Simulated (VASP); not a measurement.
Runs of VASP 6.6.1 on Zn. The structure is that of space group Fd-3m (No. 227), or close to it. The cells are those of the table. 

```csv
task,cell,k mesh for the DOS,occupations for the DOS,gap on the mesh (eV),pressure (GPa)
electric field gradients,"a = 4.114 Å, angles 60.0°, 2 atoms",-,-,none,0.3
single point,"a = 4.114 Å, angles 60.0°, 2 atoms",-,-,none,0.1
single point,"a = 4.094, b = 4.094, c = 4.156 Å, angles 59.5, 59.5, 61.0°, 2 atoms",-,-,none,0.1
single point,"a = 4.181 Å, angles 60.0°, 2 atoms",-,-,none,-1.0
electric field gradients,"a = 4.094, b = 4.094, c = 4.156 Å, angles 59.5, 59.5, 61.0°, 2 atoms",-,-,none,0.1
electric field gradients,"a = 4.079 Å, angles 60.0°, 2 atoms",-,-,none,0.9
single point,"a = 4.079 Å, angles 60.0°, 2 atoms",-,-,none,0.9
electric field gradients,"a = 4.124, b = 4.124, c = 4.093 Å, angles 60.2, 60.2, 59.5°, 2 atoms",-,-,none,(a)
electric field gradients,"a = 4.148 Å, angles 60.0°, 2 atoms",-,-,none,-0.5
```

Alike in all rows: level PBE; potentials or basis VASP PAW PBE potentials, release 64 (Zn); no spin polarisation; k mesh 11 × 11 × 11; cutoff (eV) 520; smearing fermi-dirac 0.05 eV.

Q: Fill in the values left out.

A: (a) 0.2.

A gap of «none» marks levels without a gap at the run's occupations.

Timing: 9 timed runs behind this (inputs of 2 atoms) took 33 s to 2 min of wall time each (median 47 s), on one MPI rank of Intel Xeon 6975P-C or Intel Xeon Platinum 8488C (Sapphire Rapids). Launch command: `mpirun -np 1 vasp_std > vasp.out`. The hosts were shared, so the times are rough.
